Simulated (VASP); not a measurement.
A run of VASP 6.6.1 is set up as follows.

INCAR

```
SYSTEM = HfO2
PREC = Accurate
ENCUT = 600
EDIFF = 1E-6
ISMEAR = -1
SIGMA = 0.02
LREAL = .FALSE.
LASPH = .TRUE.
NELM = 120
ALGO = Normal
ISIF = 2
LWAVE = .FALSE.
LCHARG = .TRUE.
GGA = PE
LELF = .TRUE.
LVHAR = .TRUE.
NBANDS = 18
GGA_COMPAT = .FALSE.
```

File KPOINTS:

```
Automatic mesh
0
G
  10 10 10
  0 0 0
```

POSCAR

```
HfO2
1.0
    0.0000000000      2.5403350533      2.5403350533
    2.5403350533      0.0000000000      2.5403350533
    2.5403350533      2.5403350533      0.0000000000
Hf O
1 2
Direct
    0.0000000000      0.0000000000      0.0000000000
    0.2500000000      0.2500000000      0.2500000000
    0.7500000000      0.7500000000      0.7500000000
```

Potentials or basis: VASP PAW PBE potentials, release 64 (Hf_pv, O).

Run with:

```console
$ cat potpaw_PBE.64/Hf_pv/POTCAR potpaw_PBE.64/O/POTCAR > POTCAR
$ mpirun -np 1 vasp_std > vasp.out
```

(1) What does it give for the pressure?

(2) What does it give for the band gap on the k mesh?

Answers

(1) -1.5 GPa.

(2) 3.79 eV.

Caveat: spin-orbit coupling is left out, which moves the levels of the heavy elements.

Cost: the PBE single point behind this (3 atoms in its input) took 27 s on one MPI rank of Intel Xeon 8481C. The host was shared with other jobs, which can slow a run.
